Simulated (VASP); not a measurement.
Input of a VASP 6.6.1 run:

INCAR

```
PREC = Accurate
ENCUT = 400
EDIFF = 1E-6
ISMEAR = 0
SIGMA = 0.04
LREAL = F
LASPH = T
NELM = 120
ALGO = Normal
ISIF = 2
LWAVE = F
LCHARG = F
LDIPOL = T
IDIPOL = 3
DIPOL = 0.5 0.5 0.643
GGA = CA
NBANDS = 20
GGA_COMPAT = F
NELMDL = -8
```

Contents of KPOINTS:

```
regular mesh
0
Gamma
  12 12 1
```

POSCAR

```
MoSeS
1.0
    3.1813233268      0.0000000000      0.0000000000
   -1.5906616634      2.7551068186      0.0000000000
    0.0000000000      0.0000000000     24.8279581040
S Mo Se
1 1 1
Direct
    0.6666666667      0.3333333333      0.5778627234
    0.0000000000      1.0000000000      0.6407839862
    0.6666666667      0.3333333333      0.7089875846
```

Potentials or basis: VASP PAW LDA potentials, release 64 (S, Mo_sv, Se).

Command:

```bash
$ cat potpaw_LDA.64/S/POTCAR potpaw_LDA.64/Mo_sv/POTCAR potpaw_LDA.64/Se/POTCAR > POTCAR
$ mpirun -np 1 vasp_std > vasp.out
```

(1) Predict the largest force.

(2) Predict the band gap on the k mesh.

Results:

(1) 0.705 eV/Å.

(2) 1.69 eV (least direct gap 1.79 eV).

Run time: the LDA single point behind this (3 atoms in its input) needed 1.9 min on one MPI rank of AMD EPYC 7R43 (Zen 3). The host was shared, so the time is rough.
